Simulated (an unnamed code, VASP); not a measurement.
# Si3Ge: VASP beside the unnamed code

The input POSCAR:

```
Si3Ge
1.0
    3.8625000000      0.0000000000      0.0000000000
   -1.9312500000      3.3450231221      0.0000000000
    0.0000000000      0.0000000000      6.3850000000
Ge Si
1 3
Direct
    0.3333333300      0.6666666700      0.0000000000
    0.6666666700      0.3333333300      0.5000000000
    0.3333333300      0.6666666700      0.3740000000
    0.6666666700      0.3333333300      0.8740000000
```

File INCAR.step1:

```
SYSTEM = Si3Ge
  PREC = Accurate
  ENCUT = 550
  ISMEAR = 0
  SIGMA = 0.1
  LREAL = .FALSE.
  LASPH = .TRUE.
  NELM = 120
  NBANDS = 21
  GGA = PE
  ALGO = Normal
  EDIFF = 1E-5
  LWAVE = .TRUE.
  LCHARG = .FALSE.
  GGA_COMPAT = .FALSE.
```

File INCAR.step2:

```
SYSTEM = Si3Ge
  PREC = Accurate
  ENCUT = 550
  EDIFF = 1E-6
  ISMEAR = 0
  SIGMA = 0.1
  LREAL = .FALSE.
  LASPH = .TRUE.
  NELM = 120
  ALGO = Normal
  ISIF = 2
  LWAVE = .FALSE.
  LCHARG = .TRUE.
  METAGGA = R2SCAN
  LMIXTAU = .TRUE.
  LELF = .TRUE.
  LVHAR = .TRUE.
  NBANDS = 21
  ISTART = 1
  GGA_COMPAT = .FALSE.
```

File KPOINTS:

```
Automatic mesh
0
G
  6 6 4
  0 0 0
```

Input for the unnamed code:

```yaml
crystal:
  lattice:
    - [3.8625, 0.0, 0.0]
    - [-1.93125, 3.3450231221, 0.0]
    - [0.0, 0.0, 6.385]
  atoms:
    - { symbol: Ge, position: [0.33333333, 0.66666667, 0.0] }
    - { symbol: Si, position: [0.66666667, 0.33333333, 0.5] }
    - { symbol: Si, position: [0.33333333, 0.66666667, 0.374] }
    - { symbol: Si, position: [0.66666667, 0.33333333, 0.874] }
basis:
  ecutwfc: 500
kpoints:
  mp_grid: { grid: [6, 6, 4] }
hamiltonian:
  xc: r2scan
  pseudopotentials: { kind: paw, paw: { folder: soft_1 } }
scf:
  occupations: { method: gaussian, width: 0.1 }
output:
  forces: true
  stress: true
  eigenvalues: true
```

Alike in both runs: task single point; functional r2SCAN; k mesh 6 × 6 × 4; occupations gaussian, width 0.1 eV; no spin polarisation.

|  | VASP | unnamed code |
| --- | --- | --- |
| version | VASP 6.6.1 | unnamed code |
| potentials or method | VASP PAW PBE potentials, release 64 (Ge_d, Si) | scalar-relativistic, plane waves, PAW |
| plane-wave cutoff (eV) | 550 | 500 |
| valence electrons in the cell | 26 | 26 |

|  | VASP | unnamed code | unnamed code less VASP |
| --- | --- | --- | --- |
| gap on the k mesh at the Fermi level (eV) | 0.62 | 0.62 | -0.006 |
| least direct gap on the mesh (eV) | 1.03 | 1.03 | -0.002 |
| pressure (GPa) | 0.3 | 0.4 | +0.10 |
| traceless stress, the component that is largest in VASP (GPa) | -0.10 | -0.10 | +0.002 |
| rms of the force components (eV/Å) | 0.169 | 0.161 | -0.0076 |

VASP's potentials were made for PBE, not for r2SCAN. Atom by atom the forces differ by 0.008 eV/Å (rms over components).

How long it took:

- unnamed code: 5.4 s of wall time on 2 threads of an AMD EPYC 7R43 (Zen 3), started by `dft run input.yaml --threads 2 --pin off --max-ram 5120MiB --backend cpu --events-out ev --progress --plain --runs-dir out`.

Each run was timed once on a shared host, so it is rough. A time includes anything else that the run computed. The unnamed code was a development build.
